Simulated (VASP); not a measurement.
# PbSe (Fmm2) in VASP: notebook

Runs on PbSe. Level: PBE. Tasks: single point.

Program: VASP 6.6.1. These are calculated values, not measurements. Logs are shortened: lines on timing, memory, paths and dates and some standing lists are left out, and cuts for length are marked.

### Step 1. The cell of the first run

It takes space group Fmm2 (No. 42, orthorhombic). Conventional cell: a = 6.236 Å, b = 24.002 Å, c = 6.251 Å, α = 90.00°, β = 90.00°, γ = 90.00°. Within 3.7 Å of Pb (site symmetry m) lie 5 Se at 2.82 to 3.43 Å. Within 3.7 Å of Se (site symmetry m) lie 5 Pb at 2.82 to 3.43 Å.

### Step 2. Single point, PBE (all Pb atoms moved +0.225 Å, as atom 1 along Cartesian [0 0 1])

INCAR reads:

```
PREC     = Accurate       # precision mode
ENCUT    = 520            # plane-wave cutoff, eV
EDIFF    = 1E-6           # SCF threshold, eV
ISMEAR   = 0              # smearing method
SIGMA    = 0.05           # smearing width, eV
LREAL    = False          # projectors in reciprocal space
LASPH    = True           # aspherical terms in the spheres
NELM     = 80             # most SCF steps
ALGO     = Normal         # electronic algorithm
ISIF     = 2              # what is computed and relaxed
LWAVE    = False          # write WAVECAR
LCHARG   = False          # write CHGCAR
GGA      = PE             # functional
NBANDS   = 28             # bands
```

KPOINTS reads:

```
Automatic mesh
0
Gamma
  6 6 6
```

POSCAR reads:

```
PbSe
1.0
    0.0000000000     12.0007990000      3.1254420000
    3.1181510000      0.0000000000      3.1254420000
    3.1181510000     12.0007990000      0.0000000000
Pb Se
2 2
Direct
    0.2267249089      0.8412619089      0.1587380911
    0.8412619089      0.2267249089      0.7732750911
    0.6744230000      0.2955810000      0.7044190000
    0.2955810000      0.6744230000      0.3255770000
```

Potentials or basis: VASP PAW PBE potentials, release 64 (Pb_d, Se).

The run is started by

```console
cat potpaw_PBE.64/Pb_d/POTCAR potpaw_PBE.64/Se/POTCAR > POTCAR
mpirun -np 1 vasp_std > vasp.out
```

OUTCAR:

```text
PREC = Accurate
   ENCUT = 520
   EDIFF = 1E-6
   ISMEAR = 0
   LREAL = False
   LASPH = True
   NELM = 80
   ISIF = 2
   GGA = PE

 ion  position               nearest neighbor table
   1  0.227  0.841  0.159-   3 2.82   4 2.85   3 3.13   3 3.13   3 3.43
   2  0.841  0.227  0.773-   4 2.82   3 2.85   4 3.13   4 3.13   4 3.43
   3  0.674  0.296  0.704-   1 2.82   2 2.85   1 3.13   1 3.13   1 3.43
   4  0.296  0.674  0.326-   2 2.82   1 2.85   2 3.13   2 3.13   2 3.43

  LATTYP: Found a face centered orthorhombic cell.
 ALAT       =     6.2363020000
 B/A-ratio  =     1.0023382447
 C/A-ratio  =     3.8486907786

  Lattice vectors:

 A1 = (   0.0000000000,  12.0007990000,   3.1254420000)
 A2 = (  -3.1181510000,  12.0007990000,   0.0000000000)
 A3 = (  -3.1181510000,   0.0000000000,   3.1254420000)

Analysis of symmetry for initial positions (statically):
=====================================================================
 Subroutine PRICEL returns:
 Original cell was already a primitive cell.

 Routine SETGRP: Setting up the symmetry group for a
 face centered orthorhombic supercell.

 Subroutine GETGRP returns: Found  4 space group operations
 (whereof  4 operations were pure point group operations)
 out of a pool of  8 trial point group operations.

The static configuration has the point symmetry C_2v.

Analysis of symmetry for dynamics (positions and initial velocities):
=====================================================================
 Subroutine PRICEL returns:
 Original cell was already a primitive cell.

 Routine SETGRP: Setting up the symmetry group for a
 face centered orthorhombic supercell.

 Subroutine GETGRP returns: Found  4 space group operations
 (whereof  4 operations were pure point group operations)
 out of a pool of  8 trial point group operations.

The dynamic configuration has the point symmetry C_2v.

 Subroutine INISYM returns: Found  4 space group operations
 (whereof  4 operations are pure point group operations),
 and found     1 'primitive' translations

----------------------------------------------------------------------------------------

                                     Primitive cell

  volume of cell :     233.9100

  direct lattice vectors                    reciprocal lattice vectors
     0.000000000 12.000799000  3.125442000    -0.160351439  0.041663893  0.159977373
     3.118151000  0.000000000  3.125442000     0.160351439 -0.041663893  0.159977373
     3.118151000 12.000799000  0.000000000     0.160351439  0.041663893 -0.159977373

  length of vectors
    12.401111415  4.414889959 12.399275878     0.230306804  0.230306804  0.230306804

  position of ions in fractional coordinates (direct lattice)
     0.226724909  0.841261909  0.158738091
     0.841261909  0.226724909  0.773275091
     0.674423000  0.295581000  0.704419000
     0.295581000  0.674423000  0.325577000

  ion indices of the primitive-cell ions
   primitive index   ion index
                 1           1
                 2           2
                 3           3
                 4           4

----------------------------------------------------------------------------------------

 KPOINTS: Automatic mesh

Automatic generation of k-mesh.
 Grid dimensions read from file:
 generate k-points for:    6    6    6

 Generating k-lattice:

  Cartesian coordinates                     Fractional coordinates (reciprocal lattice)
    -0.026725240  0.006943982  0.026662895     0.166666667  0.000000000  0.000000000
     0.026725240 -0.006943982  0.026662895     0.000000000  0.166666667  0.000000000
     0.026725240  0.006943982 -0.026662895    -0.000000000 -0.000000000  0.166666667

  Length of vectors
     0.038384467  0.038384467  0.038384467

  Shift w.r.t. Gamma in fractional coordinates (k-lattice)
     0.000000000  0.000000000  0.000000000

 Subroutine IBZKPT returns following result:
 ===========================================

 Found     46 irreducible k-points:

 Following reciprocal coordinates:
            Coordinates               Weight
  0.000000  0.000000  0.000000      1.000000
  0.166667 -0.000000 -0.000000      8.000000
  0.333333 -0.000000  0.000000      8.000000
  0.500000 -0.000000  0.000000      4.000000
  0.166667  0.166667  0.000000      2.000000
  0.333333  0.166667 -0.000000      8.000000
[... 16 lines left out ...]
 -0.166667  0.166667  0.166667      8.000000
  0.500000  0.333333  0.166667      4.000000
 [... further k-points ...]
   k-points           NKPTS =     46   k-points in BZ     NKDIM =     46   number of bands    NBANDS=     28
   number of dos      NEDOS =    301   number of ions     NIONS =      4
   total plane-waves  NPLWV = 331776
   dimension x,y,z NGX =    96 NGY =   36 NGZ =   96
   dimension x,y,z NGXF=   192 NGYF=   72 NGZF=  192
   ions per type =               2   2
   NGX,Y,Z   is equivalent  to a cutoff of  12.87, 13.56, 12.87 a.u.
   NGXF,Y,Z  is equivalent  to a cutoff of  25.74, 27.11, 25.74 a.u.
 SYSTEM =  unknown system
   PREC   = accura    normal or accurate (medium, high low for compatibility)
   ISTART =      0    job   : 0-new  1-cont  2-samecut
   ICHARG =      2    charge: 1-file 2-atom 10-const
   ISPIN  =      1    spin polarized calculation?
   LNONCOLLINEAR =      F non collinear calculations
   LSORBIT =      F    spin-orbit coupling
   LASPH  =      T    aspherical Exc in radial PAW
   ENCUT  =  520.0 eV  38.22 Ry    6.18 a.u.  23.06  8.21 23.05*2*pi/ulx,y,z
   NELM   =     80;   NELMIN=  2; NELMDL= -5     # of ELM steps
   EDIFF  = 0.1E-05   stopping-criterion for ELM
   LREAL  =      F    real-space projection
   EDIFFG = 0.1E-04   stopping-criterion for IOM
   NSW    =      0    number of steps for IOM
   IBRION =     -1    ionic relax: 0-MD 1-quasi-New 2-CG
   NFREE  =      0    steps in history (QN), initial steepest desc. (CG)
   ISIF   =      2    stress and relaxation
   ISYM   =      2    0-nonsym 1-usesym 2-fastsym
   POTIM  = 0.5000    time-step for ionic-motion
   TEBEG  =    0.0;   TEEND  =   0.0 temperature during run
   PSTRESS=    0.0 pullay stress
   NELECT =      40.0000    total number of electrons
   NUPDOWN=      -1.0000    fix difference up-down
   EMIN   =  10.00;   EMAX   =-10.00  energy-range for DOS
   EFERMI =   0.00;   METHOD = LEGACY
   ISMEAR =     0;   SIGMA  =   0.05  broadening in eV -4-tet -1-fermi 0-gaus
   EFERMI_NEDOS =   21; number of points for ismear=-14 and -15
   IALGO  =     38    algorithm
   IMIX   =      4    mixing-type and parameters
     AMIX     =   0.40;   BMIX     =  1.00
     AMIX_MAG =   1.60;   BMIX_MAG =  1.00
  volume/ion in A,a.u.               =      58.48       394.63
  Fermi-wavevector in a.u.,A,eV,Ry     =   0.908682  1.717160 11.234370  0.825703
  Thomas-Fermi vector in A             =   2.032637
   LORBIT       =      0    0 simple, 1 ext, 2 COOP (PROOUT), +10 PAW based schemes
   GGA     = PE    functional components
   LHFCALC =     F    Hartree Fock is set to
   AEXX    =    0.0000 exact exchange contribution
   IVDW    =     0    specifies the selected vdW correction
   LEPSILON=     F    determine dielectric tensor
   LRPA    =     F    only Hartree local field effects (RPA)
 non-spin polarized calculation
 Gauss-broadening in eV      SIGMA  =   0.05
  energy-cutoff  :      520.00
  volume of cell :      233.91
 maximum number of plane-waves:      6336
 NGX is ok and might be reduce to    96

 number of electron      39.9999999 magnetization

 Free energy of the ion-electron system (eV)
  ---------------------------------------------------
  ext. energy  EPLUGINS =         0.00000000
  ---------------------------------------------------
  free energy    TOTEN  =       -16.04402321 eV

  energy without entropy =      -16.04402321  energy(sigma->0) =      -16.04402321

 E-fermi :  -0.0890     XC(G=0):  -5.5709

 val. band max:       -0.3200748083   @ k =  -0.1667   0.1667   0.1667
 cond. band min:       1.5090265216   @ k =  -0.3333  -0.0000   0.1667
 fundamental gap:      1.8291013299
 Fermi energy:        -0.0889647653

 k-point     1 :       0.0000    0.0000    0.0000
  band No.  band energies     occupation
      1     -16.5936      2.00000
      2     -16.4888      2.00000
      3     -16.4863      2.00000
      4     -16.4811      2.00000
      5     -16.4798      2.00000
      6     -16.4676      2.00000
[... 20 lines left out ...]
     27       5.5635      0.00000
     28       6.0803      0.00000

 k-point     2 :       0.1667   -0.0000   -0.0000
  band No.  band energies     occupation
      1     -16.5821      2.00000
      2     -16.4909      2.00000
      3     -16.4862      2.00000
      4     -16.4860      2.00000
      5     -16.4770      2.00000
      6     -16.4689      2.00000
[... 20 lines left out ...]
     27       4.8174      0.00000
     28       5.9917      0.00000

 k-point     3 :       0.3333   -0.0000    0.0000
  band No.  band energies     occupation
      1     -16.5552      2.00000
      2     -16.5058      2.00000
      3     -16.4926      2.00000
      4     -16.4907      2.00000
      5     -16.4766      2.00000
      6     -16.4640      2.00000
[... 20 lines left out ...]
     27       4.7806      0.00000
     28       6.3277      0.00000

 k-point     4 :       0.5000   -0.0000    0.0000
  band No.  band energies     occupation
      1     -16.5274      2.00000
      2     -16.5274      2.00000
      3     -16.4958      2.00000
      4     -16.4958      2.00000
      5     -16.4722      2.00000
      6     -16.4722      2.00000
[... 20 lines left out ...]
     27       5.5991      0.00000
     28       5.9743      0.00000

 k-point     5 :       0.1667    0.1667    0.0000
  band No.  band energies     occupation
      1     -16.5741      2.00000
      2     -16.4997      2.00000
      3     -16.4880      2.00000
      4     -16.4865      2.00000
      5     -16.4760      2.00000
      6     -16.4700      2.00000
[... 20 lines left out ...]
     27       4.5284      0.00000
     28       6.5505      0.00000

 k-point     6 :       0.3333    0.1667   -0.0000
  band No.  band energies     occupation
      1     -16.5579      2.00000
      2     -16.5214      2.00000
      3     -16.4913      2.00000
      4     -16.4881      2.00000
      5     -16.4809      2.00000
      6     -16.4589      2.00000
[... 463 lines left out ...]
      5     -16.4809      2.00000
      6     -16.4589      2.00000
[... 20 lines left out ...]
     27       5.0802      0.00000
     28       6.1880      0.00000

 k-point    22 :      -0.3333    0.1667    0.1667
  band No.  band energies     occupation
      1     -16.5417      2.00000
      2     -16.5415      2.00000
      3     -16.4920      2.00000
      4     -16.4911      2.00000
      5     -16.4769      2.00000
      6     -16.4675      2.00000
[... 20 lines left out ...]
     27       5.6663      0.00000
     28       6.1230      0.00000

 k-point    23 :      -0.1667    0.1667    0.1667
  band No.  band energies     occupation
      1     -16.5590      2.00000
      2     -16.5226      2.00000
      3     -16.4890      2.00000
      4     -16.4873      2.00000
      5     -16.4726      2.00000
      6     -16.4679      2.00000
[... 20 lines left out ...]
     27       4.9208      0.00000
     28       6.1604      0.00000

 k-point    24 :       0.5000    0.3333    0.1667
  band No.  band energies     occupation
      1     -16.5668      2.00000
      2     -16.5508      2.00000
      3     -16.4936      2.00000
      4     -16.4846      2.00000
      5     -16.4792      2.00000
      6     -16.4592      2.00000
[... 20 lines left out ...]
     27       5.5021      0.00000
     28       5.9510      0.00000

 [... further k-points ...]
[... 5 lines left out ...]
  --------------------------------------------------------------------------------------
  -------------------------------------------------------------------------------------
  Total       -0.0389775      0.1322101      2.1606475      0.0000000      0.0000000      0.0000000
  in kB       -0.2669781      0.9055794     14.7994562      0.0000000      0.0000000      0.0000000
  external PRESSURE =       5.1460191 kB  Pullay stress =       0.0000000 kB

 VOLUME and BASIS-vectors are now :
 -----------------------------------------------------------------------------
  energy-cutoff  :      520.00
  volume of cell :      233.91
      direct lattice vectors                 reciprocal lattice vectors
     0.000000000 12.000799000  3.125442000    -0.160351439  0.041663893  0.159977373
     3.118151000  0.000000000  3.125442000     0.160351439 -0.041663893  0.159977373
     3.118151000 12.000799000  0.000000000     0.160351439  0.041663893 -0.159977373

 POSITION                                       TOTAL-FORCE (eV/Angst)
 -----------------------------------------------------------------------------------
      3.11815      4.62586      3.33793         0.000000     -0.065267     -0.355026
      3.11815     19.37573      3.33793         0.000000      0.065267     -0.355026
      3.11815     16.54721      3.03169         0.000000      0.006138      0.355026
      3.11815      7.45439      3.03169         0.000000     -0.006138      0.355026
 -----------------------------------------------------------------------------------
    total drift:                                0.000009      0.000000     -0.000314

  FREE ENERGIE OF THE ION-ELECTRON SYSTEM (eV)
  ---------------------------------------------------
  free  energy   TOTEN  =       -16.0440232116 eV

  energy  without entropy=      -16.0440232116  energy(sigma->0) =      -16.04402321
```

It took 17 min on 1 thread of Intel Xeon Platinum 8259CL at 2.50GHz (Skylake/Cascade Lake), shared host; peak memory 0.8 GiB.

What came out:

| Quantity | Value |
| --- | --- |
| Free energy | -16.0440 eV |
| Pressure | 0.5 GPa |
| Largest force | 0.361 eV/Å |
| Band gap on the k mesh | 1.83 eV (least direct gap 1.85 eV) |

Forces on the atoms (eV/Å):
```
Pb   0.000 -0.065 -0.355
Pb   0.000  0.065 -0.355
Se   0.000  0.006  0.355
Se   0.000 -0.006  0.355
```

Caveat: the cell differs from its parent crystal (all Pb atoms moved +0.225 Å, as atom 1 along Cartesian [0 0 1]); spin-orbit coupling is left out, which moves the levels of the heavy elements. A k mesh can miss the band edges.

### Step 3. Single point, PBE (all Pb atoms moved +0.075 Å, as atom 1 along Cartesian [0 0 1])

INCAR reads:

```
SYSTEM = PbSe
PREC     = Accurate       ! precision mode
ENCUT    = 520            ! plane-wave cutoff, eV
EDIFF    = 1E-6           ! SCF threshold, eV
ISMEAR   = 0              ! smearing method
SIGMA    = 0.05           ! smearing width, eV
LREAL    = .False.        ! projectors in reciprocal space
LASPH    = .True.         ! aspherical terms in the spheres
NELM     = 100            ! most SCF steps
ALGO     = Normal         ! electronic algorithm
ISIF     = 2              ! what is computed and relaxed
LWAVE    = .False.        ! write WAVECAR
LCHARG   = .True.         ! write CHGCAR
GGA      = PE             ! functional
LELF     = .True.         ! ELF
LVHAR    = .True.       
NBANDS   = 28             ! bands
```

KPOINTS reads:

```
regular mesh
0
Gamma
  6 6 6
  0 0 0
```

POSCAR: that of step 2 with these lines changed.

```diff
@@ -8,4 +8,4 @@
 Direct
-    0.2267249089      0.8412619089      0.1587380911
-    0.8412619089      0.2267249089      0.7732750911
+    0.2027283030      0.8172653030      0.1827346970
+    0.8172653030      0.2027283030      0.7972716970
     0.6744230000      0.2955810000      0.7044190000
```

Potentials or basis: VASP PAW PBE potentials, release 64 (Pb_d, Se).

The run is started by

```console
cat potpaw_PBE.64/Pb_d/POTCAR potpaw_PBE.64/Se/POTCAR > POTCAR
mpirun -np 1 vasp_std > vasp.out
```

It took 17 min on 1 thread of Intel Xeon Platinum 8259CL at 2.50GHz (Skylake/Cascade Lake), shared host; peak memory 0.82 GiB.

It converged, with:

```
Free energy            : -16.0999 eV
Pressure               : 0.1 GPa
Largest force          : 0.073 eV/Å
Band gap on the k mesh : 1.72 eV
```

Forces in eV/Å, atoms in the order of the input:
```
Pb   0.000 -0.024 -0.069
Pb   0.000  0.024 -0.069
Se   0.000  0.010  0.069
Se   0.000 -0.010  0.069
```

Stress tensor (GPa, compression positive):
```
-0.04  0.00  0.00
 0.00  0.00  0.00
 0.00  0.00  0.24
```

Levels at points of the mesh, in eV from the valence-band top:
```
           k point  band 16  band 17  band 18  band 19  band 20  band 21  band 22  band 23  band 24  band 25
(0.00, 0.00, 0.00)    -2.22    -2.20    -1.22    -1.20    -0.35     2.28     4.01     4.46     4.89     4.96
(0.50, 0.00, 0.00)    -1.62    -0.84    -0.84     0.00     0.00     1.72     1.72     2.68     2.68     3.16
(0.50, 0.50, 0.00)    -3.74    -2.58    -2.56    -1.24    -1.22     3.68     3.81     5.23     5.29     5.59
(0.50, 0.00, 0.50)    -2.22    -2.20    -1.22    -1.20    -0.36     2.18     4.46     4.76     4.89     4.93
(0.00, 0.50, 0.50)    -3.74    -2.58    -2.56    -1.24    -1.22     3.70     3.79     5.21     5.32     5.61
```

Caveat: the cell differs from its parent crystal (all Pb atoms moved +0.075 Å, as atom 1 along Cartesian [0 0 1]); spin-orbit coupling is left out, which moves the levels of the heavy elements.
